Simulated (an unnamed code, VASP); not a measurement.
**One calculation of SiO2, two programs**

```xyz
3
Lattice="0.0000 2.2642 2.2642 2.2642 0.0000 2.2642 2.2642 2.2642 0.0000" Properties=species:S:1:pos:R:3 pbc="T T T"
Si    0.0000    0.0000    0.0000
O     1.1321    1.1321    1.1321
O     3.3963    3.3963    3.3963
```

Alike in both runs: task single point; functional PBE; k mesh 6 × 6 × 6; occupations fermi-dirac, width 0.001 eV; no spin polarisation.

```csv
,VASP,unnamed code
version,VASP 6.6.1,unnamed code
potentials or method,"VASP PAW PBE potentials, release 64 (Si, O)",plane waves
plane-wave cutoff (eV),600,420
valence electrons in the cell,16,16
```

|  | VASP | unnamed code | unnamed code less VASP |
| --- | --- | --- | --- |
| gap on the k mesh at the Fermi level (eV) | 2.06 | 2.09 | +0.027 |
| pressure (GPa) | 10.0 | 9.9 | -0.02 |

How long it took:

|  | VASP | unnamed code |
| --- | --- | --- |
| wall time | not given | 3.1 s |
| run on | 1 core | 4 threads |
| processor | Intel Xeon 8259CL | not recorded |
| launch command | `mpirun -np 1 vasp_std > vasp.out` | `dft run input.yaml --threads 4 --pin off --max-ram 3686MiB --backend cpu --events-out ev --progress --plain --runs-dir out` |

Each time is that of a single run on a host shared with other jobs, which can slow it. A run may also have computed things that aren't shown. The unnamed code was a development build.
